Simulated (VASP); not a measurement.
Here is a VASP 6.6.1 calculation.

The input POSCAR:

```
As
1.0
    3.5595565622      0.0000000000      0.0000000000
   -1.7797782811      3.0826664091      0.0000000000
    0.0000000000      0.0000000000     26.6000000028
As
2
Direct
    0.3333333333      0.6666666667      0.2636903856
    0.6666666667      0.3333333333      0.3152569828
```

File INCAR.step1:

```
PREC = Accurate
ENCUT = 440
ISMEAR = 0
SIGMA = 0.03
LREAL = F
LASPH = T
NELM = 120
LDIPOL = T
IDIPOL = 3
DIPOL = 0.5 0.5 0.289
NBANDS = 12
GGA = PE
ALGO = Normal
EDIFF = 1E-5
LWAVE = T
LCHARG = F
GGA_COMPAT = F
NELMDL = -8
```

The input INCAR.step2:

```
PREC = Accurate
ENCUT = 440
EDIFF = 1E-6
ISMEAR = 0
SIGMA = 0.03
LREAL = F
LASPH = T
NELM = 120
ALGO = Normal
ISIF = 2
LWAVE = F
LCHARG = F
LDIPOL = T
IDIPOL = 3
DIPOL = 0.5 0.5 0.289
METAGGA = R2SCAN
LMIXTAU = T
LUSE_VDW = T
IVDW_NL = 2
BPARAM = 11.95
CPARAM = 0.0093
NBANDS = 12
ISTART = 1
GGA_COMPAT = F
```

Contents of KPOINTS:

```
regular mesh
0
Gamma
  12 12 1
```

Potentials or basis: VASP PAW PBE potentials, release 64 (As).

Launch:

```sh
$ cat potpaw_PBE.64/As/POTCAR > POTCAR
$ cp INCAR.step1 INCAR
$ mpirun -np 1 vasp_std > vasp.out
$ cp INCAR.step2 INCAR
$ mpirun -np 1 vasp_std > vasp.out
```

Predict the largest force.

0.100 eV/Å.

Estimate the band gap on the k mesh.

1.94 eV (least direct gap 2.45 eV).

Forces on the atoms (eV/Å):
```
As   0.000  0.000 -0.100
As   0.000  0.000  0.100
```

Caveat: the PAW data sets were made with another functional, which shifts forces and pressure a little.

The VASP run behind this (2 atoms in its input) needed 5.3 min on one MPI rank of Intel Xeon 8481C. The host was shared, so the time is rough.
